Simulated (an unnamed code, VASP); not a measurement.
# Pd: VASP beside the unnamed code

```xyz
2
Lattice="0.0000 2.8819 2.8819 2.8819 0.0000 2.8819 2.8819 2.8819 0.0000" Properties=species:S:1:pos:R:3 pbc="T T T"
Pd    0.7205    0.7205    0.7205
Pd    5.0433    5.0433    5.0433
```

Alike in both runs: task single point; functional LDA; k mesh 11 × 11 × 11; occupations fermi-dirac, width 0.05 eV; collinear spin.

|  | VASP | unnamed code |
| --- | --- | --- |
| version | VASP 6.6.1 | unnamed code |
| potentials or method | VASP PAW LDA potentials, release 64 (Pd), cutoff 520 eV | plane waves (420 eV) with PAW, scalar-relativistic |
| valence electrons in the cell | 20 | 36 |

|  | VASP | unnamed code | unnamed code less VASP |
| --- | --- | --- | --- |
| pressure (GPa) | -6.1 | -6.0 | +0.08 |
| net moment per atom (μB) | 0.42 | 0.45 | +0.029 |
| size of the moment on the site where the two differ most (μB) | 0.41 | 0.43 | +0.020 |

LDA's correlation is that of Perdew and Zunger in VASP and of Perdew and Wang (1992) in the unnamed code. Site moments also hang on the region over which each program counts them. VASP's potentials hold 20 valence electrons a cell and the unnamed code's 36, so a difference there can come from the potentials and not from the codes.
